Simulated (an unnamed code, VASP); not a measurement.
**GaN: VASP beside the unnamed code**

```
Ga N
1.0
     3.23281    0.00000    0.00000
    -1.61640    2.79969    0.00000
     0.00000    0.00000   10.42543
Ga N
4 4
Direct
  0.00000 0.00000 0.78587
  0.66667 0.33333 0.03735
  0.33333 0.66667 0.53735
  0.00000 0.00000 0.28587
  0.00000 0.00000 0.09304
  0.66667 0.33333 0.34375
  0.00000 0.00000 0.59304
  0.33333 0.66667 0.84374
```

Alike in both runs: task single point; functional r2SCAN; k mesh 10 × 10 × 3; occupations fermi-dirac, width 0.05 eV; no spin polarisation.

```csv
,VASP,unnamed code
version,VASP 6.6.1,unnamed code
potentials or method,"VASP PAW PBE potentials, release 64 (Ga_d, N)",unnamed-code PAW
plane-wave cutoff (eV),520,500
valence electrons in the cell,72,72
```

|  | VASP | unnamed code | unnamed code less VASP |
| --- | --- | --- | --- |
| gap on the k mesh at the Fermi level (eV) | 1.06 | 1.06 | +0.003 |
| least direct gap on the mesh (eV) | 1.06 | 1.06 | +0.003 |
| pressure (GPa) | -8.6 | -9.5 | -0.90 |
| traceless stress, the component that is largest in VASP (GPa) | 6.91 | 7.28 | +0.365 |
| rms of the force components (eV/Å) | 0.085 | 0.092 | +0.0067 |

VASP's potentials were made for PBE, not for r2SCAN. Atom by atom the forces differ by 0.025 eV/Å (rms over components).

Noted on the unnamed code's run: odd divisions of the mesh miss points on the zone boundary, where band edges often lie, so the gap on the mesh can be too wide.

Run times:

- unnamed code: 7.8 s of wall time on 4 threads of an Arm Neoverse V1, started by `dft run input.yaml --threads 4 --pin off --max-ram 11264MiB --backend cpu --events-out ev --progress --plain --runs-dir out`.

Each run was timed once on a shared host, so it is rough. A run may also have computed things that aren't shown. The unnamed code was a development build.
